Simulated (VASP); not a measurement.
The system is Ga2SbP.

```
CELL_PARAMETERS angstrom
3.95527 0.00000 0.00000
0.00000 3.95527 0.00000
0.00000 0.00000 11.18720
ATOMIC_POSITIONS crystal
P 0.50000 0.00000 0.12500
P 0.00000 0.50000 0.87500
Ga 0.50000 0.50000 0.00000
Ga 0.00000 0.00000 0.75000
Ga 0.50000 0.50000 0.50000
Ga 0.00000 0.00000 0.25000
Sb 0.50000 0.00000 0.62500
Sb 0.00000 0.50000 0.37500
```

- Program: VASP 6.6.1
- Task: relaxation of cell and atoms
- Functional: PBE
- Potentials or basis: VASP PAW PBE potentials, release 64 (P, Ga_d, Sb)
- Cutoff: 600 eV
- k mesh: 6 × 6 × 2
- Occupations: fermi-dirac, width 0.02 eV
- Spin: no spin polarisation

At the start: pressure 13.3 GPa; volume 21.88 Å³/atom.

Q: Where does the relaxation end?

A: Over 20 steps the energy falls by 215.5 meV/atom and the volume is 25.15 Å³/atom (+15.0 %); space group P-4m2 (No. 115, to 0.1 Å) before and after.

Step by step:
| step | energy change (eV) | largest force (eV/Å) | pressure (GPa) | volume (Å³) |
| --- | --- | --- | --- | --- |
| 1 | 0.0000 | 2.6699 | 13.25 | 175.01 |
| 2 | -1.1202 | 0.5531 | -4.31 | 224.96 |
| 3 | -1.3582 | 0.8966 | -0.87 | 207.34 |
| 4 | -1.3580 | 0.9224 | -0.63 | 206.66 |
| 5 | -1.4739 | 0.6850 | -0.42 | 204.85 |
| 6 | -1.6625 | 0.5880 | 0.64 | 199.47 |
| 7 | -1.6701 | 0.6240 | 0.99 | 198.09 |
| 8 | -1.7176 | 0.1299 | -0.55 | 203.42 |
| 9 | -1.7198 | 0.1501 | -0.32 | 202.49 |
| 10 | -1.7232 | 0.0535 | 0.17 | 200.54 |
| 11 | -1.7236 | 0.0582 | 0.07 | 200.99 |
| 12 | -1.7236 | 0.0585 | 0.05 | 201.03 |
| 13 | -1.7239 | 0.0106 | -0.03 | 201.29 |
| 14 | -1.7239 | 0.0094 | -0.02 | 201.29 |
| 15 | -1.7239 | 0.0061 | 0.06 | 201.17 |
| 16 | -1.7239 | 0.0087 | 0.01 | 201.19 |
| 17 | -1.7239 | 0.0057 | 0.01 | 201.18 |
| 18 | -1.7239 | 0.0059 | 0.01 | 201.17 |
| 19 | -1.7239 | 0.0060 | 0.02 | 201.17 |
| 20 | -1.7240 | 0.0044 | -0.01 | 201.22 |

Final structure:
```cif
data_structure
_symmetry_space_group_name_H-M 'P 1'
_symmetry_Int_Tables_number 1
_cell_length_a 4.1484
_cell_length_b 4.1484
_cell_length_c 11.6929
_cell_angle_alpha 90.000
_cell_angle_beta 90.000
_cell_angle_gamma 90.000
_cell_volume 201.22
loop_
_atom_site_label
_atom_site_type_symbol
_atom_site_fract_x
_atom_site_fract_y
_atom_site_fract_z
_atom_site_occupancy
P1 P 0.50000 0.00000 0.11116 1
P2 P 0.00000 0.50000 0.88884 1
Ga1 Ga 0.50000 0.50000 0.00000 1
Ga2 Ga 0.00000 0.00000 0.77714 1
Ga3 Ga 0.50000 0.50000 0.50000 1
Ga4 Ga 0.00000 0.00000 0.22286 1
Sb1 Sb 0.50000 0.00000 0.63816 1
Sb2 Sb 0.00000 0.50000 0.36184 1
```

Time and hardware: the PBE cell relaxation behind this (8 atoms in its input) took 35 min of wall time on one MPI rank of Intel Xeon (Emerald Rapids). Launch command: `mpirun -np 1 vasp_std > vasp.out`. The host was shared with other jobs.
